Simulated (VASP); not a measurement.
# KTaO3: single point with r2SCAN

KTaO3:

```
CELL_PARAMETERS angstrom
3.98830 0.00000 0.00000
0.00000 3.98830 0.00000
0.00000 0.00000 3.98830
ATOMIC_POSITIONS crystal
K 0.50000 0.50000 0.50000
Ta 0.00000 0.00000 0.00000
O 0.42022 0.92022 0.94358
O 0.00000 0.50000 0.00000
O 0.00000 0.00000 0.50000
```

This cell differs from its parent crystal: atom 3 (O) moved by (-0.450, -0.225) A along [1 1 0] and z.

| Quantity | Value |
| --- | --- |
| Program | VASP 6.6.1 |
| Task | single point |
| Functional | r2SCAN |
| Potentials or basis | VASP PAW PBE potentials, release 64 (K_sv, Ta_pv, O) |
| Cutoff | 520 eV |
| k mesh | 6 × 6 × 6 |
| Occupations | gaussian, width 0.05 eV |
| Spin | no spin polarisation |

```
Pressure               : 12.5 GPa
Largest force          : 6.909 eV/Å
Band gap on the k mesh : 2.70 eV (least direct gap 3.43 eV)
```

Forces on the atoms (eV/Å):
```
K   -0.135 -0.333 -0.315
Ta  -3.451  0.636  0.438
O    6.732  1.255  0.919
O   -1.644 -1.822  0.212
O   -1.503  0.263 -1.253
```

Stress tensor (GPa, compression positive):
```
24.46 -0.26 -0.41
-0.26  6.66  0.28
-0.41  0.28  6.45
```

Levels at points of the mesh, in eV from the valence-band top:
```csv
k point,band 15,band 16,band 17,band 18,band 19,band 20,band 21,band 22,band 23,band 24
"(0.00, 0.00, 0.00)",-1.78,-1.40,-1.08,-0.78,-0.73,2.70,3.31,4.53,6.60,7.23
"(0.50, 0.00, 0.00)",-2.27,-2.12,-1.41,-0.88,-0.87,2.79,4.74,5.33,7.25,8.90
"(0.00, 0.50, 0.00)",-2.47,-1.92,-1.69,-1.31,-0.88,3.68,5.53,5.99,7.56,8.47
"(0.00, 0.00, 0.50)",-2.52,-1.94,-1.59,-1.22,-1.10,4.04,5.51,5.82,7.57,8.34
"(0.50, 0.50, 0.00)",-2.77,-1.70,-1.53,-1.49,-0.20,5.10,5.64,6.40,8.15,9.49
"(0.00, 0.50, 0.50)",-3.66,-2.37,-1.31,-0.89,-0.04,5.66,6.25,6.89,7.70,10.20
"(0.50, 0.00, 0.50)",-2.82,-1.66,-1.48,-1.43,-0.32,4.98,5.57,6.63,8.11,9.69
"(0.50, 0.50, 0.50)",-4.14,-3.89,-0.42,-0.14,0.00,6.20,6.79,7.03,8.61,9.45
```

Run time: 18 min on 1 thread of Intel Xeon 8259CL, on a shared host, peak memory 0.31 GiB.

Caveat: the cell differs from its parent crystal (atom 3 (O) moved by (-0.450, -0.225) A along [1 1 0] and z); the stress differs along the axes, from 6 to 24 GPa; the PAW data sets were made with another functional, which shifts forces and pressure a little; spin-orbit coupling is left out, which moves the levels of the heavy elements. A k mesh can miss the band edges.
